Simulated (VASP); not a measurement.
Set up this calculation in VASP 6.6.1, as the native input.

* Task: single point
* Functional: PBE
* Potentials or basis: VASP PAW PBE potentials, release 64 (Ti_sv, Rh_pv, Pb_d)
* Cutoff: 550 eV
* k mesh: 8 × 8 × 8
* Occupations: gaussian, width 0.1 eV
* Spin: no spin polarisation
* Dipole correction: no
* Second try: not_converged
* Further INCAR settings: ALGO = All; EDIFF = 1e-06; NBANDS = 40

The structure of Ti3RhPb lies in POSCAR:

```
Ti3RhPb
1.0
    5.0159443483      0.0000000000      0.0000000000
    0.0000000000      5.0159443483      0.0000000000
    0.0000000000      0.0000000000      5.0159443483
Ti Rh Pb
3 1 1
Direct
    0.5000000000      0.5000000000      0.0000000000
    0.5000000000      0.0000000000      0.5000000000
    0.0000000000      0.5000000000      0.5000000000
    0.0000000000      0.0000000000      0.0000000000
    0.5000000000      0.5000000000      0.5000000000
```

The input as run:

INCAR

```
PREC = Accurate
ENCUT = 550
EDIFF = 1E-6
ISMEAR = 0
SIGMA = 0.1
LREAL = F
LASPH = T
NELM = 300
ALGO = All
ISIF = 2
LWAVE = F
LCHARG = T
GGA = PE
LVHAR = T
NBANDS = 40
GGA_COMPAT = F
ISEARCH = 1
KPAR = 4
```

KPOINTS

```
Automatic mesh
0
Gamma
  8 8 8
```

Potentials or basis: VASP PAW PBE potentials, release 64 (Ti_sv, Rh_pv, Pb_d).

Command:

```sh
$ cat potpaw_PBE.64/Ti_sv/POTCAR potpaw_PBE.64/Rh_pv/POTCAR potpaw_PBE.64/Pb_d/POTCAR > POTCAR
$ mpirun -np 4 vasp_std > vasp.out
```

Results of the run:

```json
{
  "Pressure": "0.0 GPa",
  "Band gap on the k mesh": "zero (an odd number of electrons rules out a gap without spin polarisation)"
}
```

Caveat: spin-orbit coupling is left out, which moves the levels of the heavy elements.

Run time: 3.7 min on 4 MPI ranks on Intel(R) Xeon(R) Platinum 8259CL CPU @ 2.50GHz (Skylake/Cascade Lake), with other jobs on the host, peak memory 0.51 GiB a rank.
